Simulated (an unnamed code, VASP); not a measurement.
**MgCdTe3 in VASP and in the unnamed code**

```
Mg Cd Te
1.0
     3.96396    2.28859    3.24726
    -3.96396    2.28859    3.24726
     0.00000   -4.57718    3.24726
Mg Cd Te
1 1 3
Cartesian
  0.0000 0.0000 4.8709
  0.0000 0.0000 0.0000
  -1.3788 -2.3881 4.8709
  2.7575 0.0000 4.8709
  -1.3788 2.3881 4.8709
```

Change from the starting cell: species swapped into the Ag3SI type (R32, No. 155).

Alike in both runs: functional PBE; k mesh 6 × 6 × 6; occupations gaussian, width 0.01 eV; no spin polarisation.

The unnamed code relaxed the structure, and its values are those at the end. VASP's run is a single point on that final structure, the one shown.

```csv
,VASP,unnamed code
version,VASP 6.6.1,unnamed code
potentials or method,"VASP PAW PBE potentials, release 64 (Mg, Cd, Te)","scalar-relativistic, plane waves, PAW"
plane-wave cutoff (eV),520,420
valence electrons in the cell,32,78
```

```csv
,VASP,unnamed code,unnamed code less VASP
gap on the k mesh at the Fermi level (eV),none,none,-
pressure (GPa),0.0,0.0,-0.04
```

A gap of «none» marks a metal or a gap that the smearing closes. VASP's potentials hold 32 valence electrons a cell and the unnamed code's 78, so a difference there can come from the potentials and not from the codes.

Neither program's run includes spin-orbit coupling.

Run times:

- unnamed code: 153 s of wall time on 1 thread of an Intel Xeon at 2.5 GHz (Skylake/Cascade Lake), started by `dft run input.yaml --threads 1 --pin off --max-ram 2560MiB --backend cpu --events-out ev --progress --plain --runs-dir out`.

Each run was timed once on a shared host, so it is rough. The unnamed code's time covers its whole relaxation, of 4 steps. The unnamed code was a development build. These times show the scale of the cost.
